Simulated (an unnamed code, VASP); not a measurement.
# ZnGe2N2 in VASP and in the unnamed code

Contents of INCAR:

```
ALGO     = Normal         # electronic algorithm
EDIFF    = 1E-6           # SCF threshold, eV
EDIFFG   = -0.04          # ionic threshold
ENCUT    = 600            # plane-wave cutoff, eV
GGA      = PE             # functional
IBRION   = 2              # ionic algorithm
ISIF     = 3              # what is computed and relaxed
ISMEAR   = 0              # smearing method
LASPH    = T              # aspherical terms in the spheres
LCHARG   = F              # write CHGCAR
LREAL    = F              # projectors in reciprocal space
LWAVE    = F              # write WAVECAR
NELM     = 60             # most SCF steps
NSW      = 90             # ionic steps
PREC     = Accurate       # precision mode
SIGMA    = 0.1            # smearing width, eV
```

File KPOINTS:

```
k-points
0
Gamma
  6 6 4
```

POSCAR

```
ZnGe2N2
1.0
    3.9979020700      0.0000000000      0.0000000000
   -1.9989510300      3.4622847500      0.0000000000
    0.0000000000      0.0000000000      6.5396465100
Zn Ge N
1 2 2
Direct
    0.0000000000      0.0000000000      0.0000000000
    0.3333333300      0.6666666700      0.2436649900
    0.6666666700      0.3333333300      0.7563350100
    0.3333333300      0.6666666700      0.6347020300
    0.6666666700      0.3333333300      0.3652979700
```

Input for the unnamed code:

```yaml
crystal:
  lattice:
    - [3.99790207, 0.0, 0.0]
    - [-1.99895103, 3.46228475, 0.0]
    - [0.0, 0.0, 6.53964651]
  atoms:
    - { symbol: Zn, position: [0.0, 0.0, 0.0] }
    - { symbol: Ge, position: [0.33333333, 0.66666667, 0.24366499] }
    - { symbol: Ge, position: [0.66666667, 0.33333333, 0.75633501] }
    - { symbol: "N", position: [0.33333333, 0.66666667, 0.63470203] }
    - { symbol: "N", position: [0.66666667, 0.33333333, 0.36529797] }
basis:
  ecutwfc: 420
kpoints:
  mp_grid: { grid: [6, 6, 4] }
hamiltonian:
  xc: pbe
scf:
  occupations: { method: gaussian, width: 0.1 }
  lower_state_search: "off"
output:
  forces: true
  stress: true
  eigenvalues: true
relax:
  adjacent_minimum: "off"
  f_tol: 0.04
  max_steps: 70
  cell: { stress_tol: 0.4 }
```

Change from the starting cell: species swapped into the MgAl2Si2 type (P-3m1, No. 164).

Alike in both runs: task relaxation of cell and atoms; functional PBE; k mesh 6 × 6 × 4; occupations gaussian, width 0.1 eV; no spin polarisation.

```csv
,VASP,unnamed code
version,VASP 6.6.1,unnamed code
potentials or method,"VASP PAW PBE potentials, release 64 (Zn, Ge_d, N), cutoff 600 eV","scalar-relativistic, plane waves, PAW"
valence electrons in the cell,50,50
```

```csv
,VASP,unnamed code,unnamed code less VASP
"gap on the k mesh at the Fermi level, each at its own relaxed structure (eV)",none,none,-
relaxed volume (Å³/atom),14.03,15.10,+1.077
relaxed cell length with the largest relative difference (Å),8.673,9.395,+0.7220
```

A gap of «none» marks a metal or a gap that the smearing closes. One of these differences is far larger than is usual between the two programs; its cause wasn't traced.

Noted on VASP's run: the volume moved by over 15 %.

How long it took:

|  | VASP | unnamed code |
| --- | --- | --- |
| wall time | not given | 75 s |
| run on | 1 core | 1 thread |
| processor | Intel Xeon 6975P-C (Granite Rapids) | Intel Xeon Platinum 8488C (Sapphire Rapids) |
| launch command | `mpirun -np 1 vasp_std > vasp.out` | `dft run input.yaml --threads 1 --pin off --max-ram 2560MiB --backend cpu --events-out ev --progress --plain --runs-dir out` |

Each time is that of a single run on a host shared with other jobs, which can slow it. The unnamed code's time covers its whole relaxation, of 26 steps. The unnamed code was a development build. These times show the scale of the cost.
